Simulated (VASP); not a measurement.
Wanted: the native input for a VASP 6.6.1 run.

```
Task                   : single point
Functional             : r2SCAN
Dispersion             : rVV10
Potentials or basis    : VASP PAW PBE potentials, release 64 (Cl)
Cutoff                 : 440 eV
k mesh                 : 1 × 1 × 1
Occupations            : gaussian, width 0.01 eV
Spin                   : no spin polarisation
Dipole correction      : no
Further INCAR settings : ALGO = Normal; EDIFF = 1e-06; NBANDS = 14
```

Molecule: Cl2, in a box.

```xyz
2
Lattice="10.0000 0.0000 0.0000 0.0000 10.5000 0.0000 0.0000 0.0000 11.0000" Properties=species:S:1:pos:R:3 pbc="T T T"
Cl    5.0000    5.2500    4.5050
Cl    5.0000    5.2500    6.4950
```

One way to write it, as run:

POSCAR

```
Cl
1.0
   10.0000000000      0.0000000000      0.0000000000
    0.0000000000     10.5000000000      0.0000000000
    0.0000000000      0.0000000000     11.0000000000
Cl
2
Direct
    0.5000000000      0.5000000000      0.4095454545
    0.5000000000      0.5000000000      0.5904545455
```

INCAR.step1

```
ALGO = Normal
EDIFF = 1E-5
ENCUT = 440
GGA = PE
GGA_COMPAT = F
ISMEAR = 0
LASPH = T
LCHARG = F
LREAL = F
LWAVE = T
NBANDS = 14
NELM = 120
NELMDL = -8
PREC = Accurate
SIGMA = 0.01
```

INCAR.step2

```
ALGO = Normal
BPARAM = 11.95
CPARAM = 0.0093
EDIFF = 1E-6
ENCUT = 440
GGA_COMPAT = F
ISIF = 2
ISMEAR = 0
ISTART = 1
IVDW_NL = 2
LASPH = T
LCHARG = T
LELF = T
LMIXTAU = T
LREAL = F
LUSE_VDW = T
LVHAR = T
LWAVE = F
METAGGA = R2SCAN
NBANDS = 14
NELM = 120
PREC = Accurate
SIGMA = 0.01
```

KPOINTS

```
k-points
0
Gamma
  1 1 1
```

Potentials or basis: VASP PAW PBE potentials, release 64 (Cl).

The run is started by

```sh
$ cat potpaw_PBE.64/Cl/POTCAR > POTCAR
$ cp INCAR.step1 INCAR
$ mpirun -np 1 vasp_gam > vasp.out
$ cp INCAR.step2 INCAR
$ mpirun -np 1 vasp_gam > vasp.out
```

Results of the run:

* Largest force: 0.203 eV/Å
* Gap between the frontier levels: 3.49 eV

Caveat: the PAW data sets were made with another functional, which shifts forces and pressure a little.

It took 27 min on 1 thread of Intel Xeon 8259CL, on a shared host, peak memory 2.1 GiB.
